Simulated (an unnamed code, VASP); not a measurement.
## NiO in VASP and in the unnamed code

Contents of INCAR:

```
SYSTEM = NiO
PREC = Accurate
ENCUT = 520
EDIFF = 1E-6
ISMEAR = -1
SIGMA = 0.05
LREAL = .False.
LASPH = .True.
NELM = 150
ALGO = Normal
ISIF = 2
LWAVE = .False.
LCHARG = .False.
ISPIN = 2
MAGMOM = 2 -2 0 0
LORBIT = 11
LMAXMIX = 4
LDAU = .True.
LDAUTYPE = 2
LDAUL = 2 -1
LDAUU = 6.9 0
LDAUJ = 0 0
LDAUPRINT = 1
GGA = PE
NBANDS = 28
ISYM = 0
```

The input KPOINTS:

```
Automatic mesh
0
Gamma
  8 8 4
  0 0 0
```

File POSCAR:

```
NiO
1.0
    0.0000000000      2.0993200000      2.0993200000
    2.0993200000      0.0000000000      2.0993200000
    4.1986400000      4.1986400000      0.0000000000
Ni O
2 2
Direct
    0.0000000000      0.0000000000      0.0000000000
    0.0000000000      0.0000000000      0.5000000000
    0.5000000000      0.5000000000      0.2500000000
    0.5000000000      0.5000000000      0.7500000000
```

Input for the unnamed code:

```yaml
crystal:
  lattice:
    - [0.0, 2.09932, 2.09932]
    - [2.09932, 0.0, 2.09932]
    - [4.19864, 4.19864, 0.0]
  atoms:
    - { symbol: Ni, position: [0.0, 0.0, 0.0], spin: 2.0 }
    - { symbol: Ni, position: [0.0, 0.0, 0.5], spin: -2.0 }
    - { symbol: O, position: [0.5, 0.5, 0.25] }
    - { symbol: O, position: [0.5, 0.5, 0.75] }
  symmetry: { detect: false, time_reversal: true }
magnetization:
  spin_polarized: true
hamiltonian:
  xc: pbe
  pseudopotentials: { kind: paw }
  hubbard: { sites: [{ species: Ni, l: d, u_eff: 6.9 }] }
basis:
  ecutwfc: 420
kpoints:
  mp_grid: { grid: [8, 8, 4] }
scf:
  occupations: { method: fermi_dirac, width: 0.05 }
  lower_state_search: "off"
output:
  forces: true
  stress: true
```

Alike in both runs: task single point; functional PBE; k mesh 8 × 8 × 4; occupations fermi-dirac, width 0.05 eV; collinear spin; Hubbard terms Ni d U = 6.9 eV.

|  | VASP | unnamed code |
| --- | --- | --- |
| version | VASP 6.6.1 | unnamed code |
| potentials or method | VASP PAW PBE potentials, release 64 (Ni, O) | PAW, plane waves, scalar-relativistic |
| plane-wave cutoff (eV) | 520 | 420 |
| valence electrons in the cell | 32 | 48 |

```tsv
	VASP	unnamed code	unnamed code less VASP
pressure (GPa)	-2.5	8.2	+10.69
traceless stress, the component that is largest in VASP (GPa)	0.06	0.08	+0.025
net moment per atom (μB)	0.00	0.00	0.000
size of the moment on the site where the two differ most (μB)	1.78	1.69	-0.091
```

Site moments also hang on the region over which each program counts them. The programs project onto different local orbitals, so the same U acts differently, and such runs can settle in different states. VASP's potentials hold 32 valence electrons a cell and the unnamed code's 48, so a difference there can come from the potentials and not from the codes.
